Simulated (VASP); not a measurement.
Here is a VASP 6.6.1 calculation.

The input POSCAR:

```
MgO
1.0
    2.6233491278      0.0000000000      0.0000000000
    0.0000000000      2.6233491278      0.0000000000
    0.0000000000      0.0000000000      2.6233491278
Mg O
1 1
Direct
    0.0000000000      0.0000000000      0.0000000000
    0.5000000000      0.5000000000      0.5000000000
```

The input INCAR.step1:

```
ALGO = Normal ; EDIFF = 1E-8
ENCUT = 500 ; GGA = PE
ISMEAR = 0 ; LASPH = T
LCHARG = F ; LREAL = F
LWAVE = T ; NELM = 80
PREC = Accurate ; SIGMA = 0.01
```

The input INCAR.step2:

```
ALGO = Exact ; EDIFF = 1E-8
ENCUT = 500 ; GGA = PE
ISMEAR = 0 ; ISTART = 1
LASPH = T ; LCHARG = F
LOPTICS = T ; LREAL = F
LWAVE = T ; NBANDS = 34
NELM = 1 ; PREC = Accurate
SIGMA = 0.01
```

INCAR.step3

```
ALGO = EVGW0 ; EDIFF = 1E-8
ENCUT = 500 ; ENCUTGW = 60.0
GGA = PE ; ISMEAR = 0
ISTART = 1 ; LASPH = T
LCHARG = F ; LREAL = F
LWAVE = F ; NBANDS = 34
NBANDSGW = 12 ; NELMGW = 1
NOMEGA = 48 ; PREC = Accurate
PRECFOCK = Fast ; SIGMA = 0.01
```

File KPOINTS:

```
k-points
0
Gamma
  4 4 4
```

Potentials or basis: VASP PAW PBE potentials, release 64 (Mg_GW, O_GW).

Launch:

```sh
$ cat potpaw_PBE.64/Mg_GW/POTCAR potpaw_PBE.64/O_GW/POTCAR > POTCAR
$ cp INCAR.step1 INCAR
$ mpirun -np 1 vasp_std > vasp.out
$ cp INCAR.step2 INCAR
$ mpirun -np 1 vasp_std > vasp.out
$ cp INCAR.step3 INCAR
$ mpirun -np 1 vasp_std > vasp.out
```

(1) Predict the quasiparticle gap.

(2) Predict the least direct quasiparticle gap.

(3) Estimate the band gap on the k mesh, mean-field level.

Answers

(1) 4.18 eV.

(2) 5.38 eV.

(3) 2.59 eV, indirect (least direct gap 3.61 eV).

Caveat: the k points lie up to 0.60 Å⁻¹ apart; bands, screening cutoff and mesh are small and nothing is extrapolated, so the quasiparticle values aren't converged.

The VASP run behind this (2 atoms in its input) needed 42 s of wall time on one MPI rank of Intel Xeon 8259CL. The host was shared, so the time is rough.
